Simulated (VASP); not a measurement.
Write the native input for VASP 6.6.1 that does the following.

```
Task                               : single point
Functional                         : r2SCAN50
Potentials or basis                : VASP PAW PBE potentials, release 64 (Hg)
Cutoff                             : 440 eV
k mesh                             : 6 × 6 × 6
Occupations                        : fermi-dirac, width 0.1 eV
Spin                               : no spin polarisation
Dipole correction                  : no
Grid for exact exchange (PRECFOCK) : Normal
Further INCAR settings             : ALGO = Normal; EDIFF = 1e-06; NBANDS = 12
Share of exact exchange            : 0.5
```

Hg:

```
Hg
1.0
     1.87786    1.08418    2.15473
    -1.87786    1.08418    2.15473
     0.00000   -2.16837    2.15473
Hg
1
Direct
  0.00000 0.00000 0.00000
```

These files were run (other wordings do the same):

POSCAR

```
Hg
1.0
    1.8778599134      1.0841829265      2.1547277986
   -1.8778599134      1.0841829265      2.1547277986
    0.0000000000     -2.1683658530      2.1547277985
Hg
1
Direct
    0.0000000000      1.0000000000      1.0000000000
```

INCAR.step1

```
PREC = Accurate
ENCUT = 440
EDIFF = 1E-5
ISMEAR = -1
SIGMA = 0.1
LREAL = False
LASPH = True
NELM = 120
ALGO = Normal
ISIF = 2
LWAVE = True
LCHARG = False
GGA = PE
NBANDS = 12
GGA_COMPAT = False
```

INCAR.step2

```
PREC = Accurate
ENCUT = 440
EDIFF = 1E-6
ISMEAR = -1
SIGMA = 0.1
LREAL = False
LASPH = True
NELM = 120
ALGO = Normal
ISIF = 2
LWAVE = False
LCHARG = False
METAGGA = R2SCAN
LHFCALC = True
AEXX = 0.5
LMIXTAU = True
PRECFOCK = Normal
ISTART = 1
NBANDS = 12
GGA_COMPAT = False
```

KPOINTS

```
regular mesh
0
Gamma
  6 6 6
```

Potentials or basis: VASP PAW PBE potentials, release 64 (Hg).

Run with:

```sh
$ cat potpaw_PBE.64/Hg/POTCAR > POTCAR
$ cp INCAR.step1 INCAR
$ mpirun -np 1 vasp_std > vasp.out
$ cp INCAR.step2 INCAR
$ mpirun -np 1 vasp_std > vasp.out
```

It gave:

```yaml
Pressure: -0.7 GPa
Band_gap_on_the_k_mesh: zero (bands 6 and 7 overlap by 4.62 eV)
```

Caveat: the k points lie up to 0.36 Å⁻¹ apart, too coarse for converged energies and pressures of a metal; the PAW data sets were made with another functional, which shifts forces and pressure a little; spin-orbit coupling is left out, which moves the levels of the heavy elements.

It took 24 min on 1 thread of AMD EPYC 7R43 64-Core Processor (Zen 3), on a shared host, peak memory 0.12 GiB.
